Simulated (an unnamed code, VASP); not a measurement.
Co: VASP beside the unnamed code

```
Co
1.0
     0.00000    2.39394    2.39394
     2.39394    0.00000    2.39394
     2.39394    2.39394    0.00000
Co
2
Direct
  0.12500 0.12500 0.12500
  0.87500 0.87500 0.87500
```

Alike in both runs: task single point; functional r2SCAN; k mesh 13 × 13 × 13; occupations fermi-dirac, width 0.1 eV; no spin polarisation.

|  | VASP | unnamed code |
| --- | --- | --- |
| version | VASP 6.6.1 | unnamed code |
| potentials or method | VASP PAW PBE potentials, release 64 (Co) | plane waves (500 eV) with PAW, scalar-relativistic |
| plane-wave cutoff (eV) | 520 | 500 |
| valence electrons in the cell | 18 | 34 |

|  | VASP | unnamed code | unnamed code less VASP |
| --- | --- | --- | --- |
| pressure (GPa) | 6.0 | 6.6 | +0.60 |

VASP's potentials were made for PBE, not for r2SCAN. VASP's potentials hold 18 valence electrons a cell and the unnamed code's 34, so a difference there can come from the potentials and not from the codes.

How long it took:

- unnamed code: 11 s of wall time on 1 thread of an Intel Xeon Platinum 8259CL (Skylake/Cascade Lake), started by `dft run input.yaml --threads 1 --pin off --max-ram 3584MiB --backend cpu --events-out ev --progress --plain --runs-dir out`.

Each run was timed once on a host shared with other jobs, which can slow it. A time includes anything else that the run computed. The unnamed code was a development build.
